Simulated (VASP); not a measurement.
The system is Ir.

```
CELL_PARAMETERS angstrom
0.00000 1.91560 1.91560
1.91560 0.00000 1.91560
1.91560 1.91560 0.00000
ATOMIC_POSITIONS crystal
Ir 0.00000 0.00000 0.00000
```

```yaml
Program: VASP 6.6.1
Task: relaxation of cell and atoms
Functional: PBEsol-based global hybrid with 25 % exact exchange
Potentials_or_basis: VASP PAW PBE potentials, release 64 (Ir)
Cutoff: 600 eV
k_mesh: 6 × 6 × 6
Occupations: fermi-dirac, width 0.05 eV
Spin: no spin polarisation
```

At the start: pressure -7.0 GPa; volume 14.06 Å³/atom.

Problem. How do energy, volume and symmetry change on relaxing?

Solution. Over 4 steps the energy falls by 5.3 meV/atom and the volume is 13.82 Å³/atom (-1.7 %); space group Fm-3m (No. 225, to 0.1 Å) before and after.

Step by step:
```tsv
step	energy change (eV)	largest force (eV/Å)	pressure (GPa)	volume (Å³)
1	0.0000	0.0000	-6.97	14.06
2	0.0994	0.0000	37.20	12.85
3	-0.0053	0.0000	-0.22	13.83
4	-0.0053	0.0000	-0.05	13.82
```

Final structure:
```
CELL_PARAMETERS angstrom
0.00000 1.90481 1.90481
1.90481 0.00000 1.90481
1.90481 1.90481 0.00000
ATOMIC_POSITIONS crystal
Ir 0.00000 0.00000 0.00000
```

Caveat: the k points lie up to 0.48 Å⁻¹ apart in the final cell, too coarse for converged energies and pressures of a metal; the PAW data sets were made with another functional, which shifts forces and pressure a little.

Run time: the VASP run behind this took 28 min (wall time) on one MPI rank of Intel Xeon Platinum 8488C (Sapphire Rapids). The command was `mpirun -np 1 vasp_std > vasp.out`. The host was shared with other jobs, which can slow a run.
